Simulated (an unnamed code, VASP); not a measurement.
Two plane-wave programs on YbCdCu4

File POSCAR:

```
YbCdCu4
1.0
    0.0000000000      3.5413240000      3.5413240000
    3.5413240000      0.0000000000      3.5413240000
    3.5413240000      3.5413240000      0.0000000000
Cu Cd Yb
4 1 1
Direct
    0.6254000000      0.6254000000      0.6254000000
    0.1238000000      0.6254000000      0.6254000000
    0.6254000000      0.6254000000      0.1238000000
    0.6254000000      0.1238000000      0.6254000000
    0.0000000000      0.0000000000      0.0000000000
    0.2500000000      0.2500000000      0.2500000000
```

File INCAR.step1:

```
SYSTEM = YbCdCu4
PREC = Accurate
ENCUT = 800
ISMEAR = 0
SIGMA = 0.0887
LREAL = .False.
LASPH = .True.
NELM = 300
NBANDS = 49
GGA = PE
ALGO = All
EDIFF = 1E-5
LWAVE = .True.
LCHARG = .False.
GGA_COMPAT = .False.
LMAXMIX = 6
ISEARCH = 1
KPAR = 4
```

File INCAR.step2:

```
SYSTEM = YbCdCu4
PREC = Accurate
ENCUT = 800
EDIFF = 1E-6
ISMEAR = 0
SIGMA = 0.0887
LREAL = .False.
LASPH = .True.
NELM = 300
ALGO = All
ISIF = 2
LWAVE = .False.
LCHARG = .True.
METAGGA = R2SCAN
LMIXTAU = .True.
LVHAR = .True.
NBANDS = 49
ISTART = 1
GGA_COMPAT = .False.
LMAXMIX = 6
ISEARCH = 1
KPAR = 4
```

KPOINTS

```
regular mesh
0
Gamma
  6 6 6
  0 0 0
```

Input for the unnamed code:

```yaml
crystal:
  lattice:
    - [0.0, 3.541324, 3.541324]
    - [3.541324, 0.0, 3.541324]
    - [3.541324, 3.541324, 0.0]
  atoms:
    - { symbol: Cu, position: [0.6254, 0.6254, 0.6254] }
    - { symbol: Cu, position: [0.1238, 0.6254, 0.6254] }
    - { symbol: Cu, position: [0.6254, 0.6254, 0.1238] }
    - { symbol: Cu, position: [0.6254, 0.1238, 0.6254] }
    - { symbol: Cd, position: [0.0, 0.0, 0.0] }
    - { symbol: Yb, position: [0.25, 0.25, 0.25] }
kpoints:
  mp_grid: { grid: [6, 6, 6], shift: [0, 0, 0] }
  band_path:
    path:
      - [0.0, 0.0, 0.0]
      - [-0.5, -0.5, 0.0]
      - [-0.375, -0.375, 0.25]
      - [-0.375, 0.0, 0.375]
      - [0.0, 0.0, 0.0]
      - [0.0, 0.0, 0.5]
      - [-0.5, -0.25, 0.25]
      - [-0.5, -0.5, 0.0]
    npoints: 8
magnetization:
  spin_polarized: false
scf:
  occupations: { method: gaussian, width: 0.0887 }
  lower_state_search: "off"
  max_iter: 200
hamiltonian:
  pseudopotentials: { kind: paw }
  xc: r2scan
basis:
  ecutwfc: 500
  fft_grid_basis: typed
output:
  forces: true
  stress: true
  eigenvalues: true
  bader: true
  populations: true
  elf: true
  write_potential: true
  volumetric_format: npy
  dos:
    e_range: [-12, 8]
    de: 0.05
    projected: { site_lists: { Cd: [Cd], Cu: [Cu], Yb: [Yb] } }
checkpoint:
  read: saved_state
```

Alike in both runs: task single point; functional r2SCAN; k mesh 6 × 6 × 6; occupations gaussian, width 0.0887 eV; no spin polarisation.

```csv
,VASP,unnamed code
version,VASP 6.6.1,unnamed code
potentials or method,"VASP PAW PBE potentials, release 64 (Cu, Cd, Yb)",PAW plane waves
plane-wave cutoff (eV),800,500
valence electrons in the cell,80,120
```

The unnamed code gave:

- pressure (GPa): 2.2
- rms of the force components (eV/Å): 0.030

Q: What did VASP give for the same quantities?

A: Pressure (GPa): 2.8; rms of the force components (eV/Å): 0.029.

VASP's potentials were made for PBE, not for r2SCAN. Atom by atom the forces differ by 0.002 eV/Å (rms over components). The functional is the same, so the differences come from potentials, cutoffs and numerics. VASP's potentials hold 80 valence electrons a cell and the unnamed code's 120, so a difference there can come from the potentials and not from the codes.

Spin-orbit coupling is off throughout.
